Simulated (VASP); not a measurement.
## AlN: single point with PBE+D3(BJ)

AlN, a slab with vacuum:

```
Al N
1.0
     3.12109    0.00000    0.00000
    -1.56054    2.70294    0.00000
     0.00000    0.00000   17.50000
Al N
2 2
Direct
  0.33333 0.66667 0.25714
  0.33333 0.83333 0.50571
  0.66667 0.33333 0.25714
  0.66667 0.50000 0.50571
```

This cell differs from its parent crystal: layers slid over each other.

| Property | Result |
| --- | --- |
| Program | VASP 6.6.1 |
| Task | single point |
| Functional | PBE |
| Dispersion | D3(BJ) |
| Potentials or basis | VASP PAW PBE potentials, release 64 (Al, N) |
| Cutoff | 520 eV |
| k mesh | 9 × 9 × 1 |
| Occupations | gaussian, width 0.05 eV |
| Spin | no spin polarisation |
| Dipole correction | yes |
| Further INCAR settings | ALGO = Normal; EDIFF = 1e-06; NBANDS = 16; NELMDL = -8 |

```json
{
  "Largest force": "0.063 eV/Å",
  "Band gap on the k mesh": "2.45 eV (least direct gap 3.24 eV)",
  "Dispersion energy per atom": "-0.117 eV"
}
```

Forces on the atoms (eV/Å):
```
Al   0.005 -0.004  0.063
Al  -0.001  0.006 -0.063
N    0.004 -0.011 -0.004
N   -0.008  0.009  0.004
```

Levels at points of the mesh, in eV from the valence-band top:
| k point | band 4 | band 5 | band 6 | band 7 | band 8 | band 9 | band 10 | band 11 | band 12 | band 13 |
| --- | --- | --- | --- | --- | --- | --- | --- | --- | --- | --- |
| (0.00, 0.00, 0.00) | -2.09 | -0.79 | -0.79 | -0.79 | -0.79 | 2.45 | 3.58 | 4.89 | 5.81 | 6.20 |

Wall time 69 s on 1 thread of Intel Xeon 8481C (shared host), peak memory 0.29 GiB.

Caveat: the cell differs from its parent crystal (layers slid over each other).
